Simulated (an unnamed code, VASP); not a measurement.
**SnSe in VASP and in the unnamed code**

```
Sn Se
1.0
     4.28533    0.00000    0.00000
     0.00000    4.28533    0.00000
     0.00000    0.00000   10.99069
Sn Se
2 2
Direct
  0.50000 0.00000 0.37792
  0.00000 0.50000 0.63346
  0.50000 0.00000 0.61604
  0.00000 0.50000 0.38396
```

Change from the starting cell: all Sn atoms moved +0.062 Å, as atom 1 towards its neighbour atom 3 (Se) at 2.680 Å.

Alike in both runs: task single point; functional r2SCAN; k mesh 6 × 6 × 4; occupations gaussian, width 0.05 eV; no spin polarisation.

|  | VASP | unnamed code |
| --- | --- | --- |
| version | VASP 6.6.1 | unnamed code |
| potentials or method | VASP PAW PBE potentials, release 64 (Sn_d, Se) | scalar-relativistic, plane waves, PAW |
| plane-wave cutoff (eV) | 520 | 500 |
| valence electrons in the cell | 40 | 60 |

|  | VASP | unnamed code | unnamed code less VASP |
| --- | --- | --- | --- |
| gap on the k mesh at the Fermi level (eV) | 1.69 | 1.70 | +0.007 |
| least direct gap on the mesh (eV) | 1.70 | 1.70 | +0.005 |
| rms of the force components (eV/Å) | 0.262 | 0.260 | -0.0022 |

VASP's potentials were made for PBE, not for r2SCAN. Atom by atom the forces differ by 0.008 eV/Å (rms over components). With one functional, cell and mesh, what is left measures potentials, basis and numerics. VASP's potentials hold 40 valence electrons a cell and the unnamed code's 60, so a difference there can come from the potentials and not from the codes.

How long it took:

- unnamed code: 9.3 s of wall time on 1 thread of an AMD EPYC 9R45 (Zen 5), started by `dft run input.yaml --threads 1 --pin off --max-ram 2560MiB --backend cpu --events-out ev --progress --plain --runs-dir out`.

Each time is that of a single run on a host shared with other jobs, which can slow it. A run may also have computed things that aren't shown. The unnamed code was a development build.
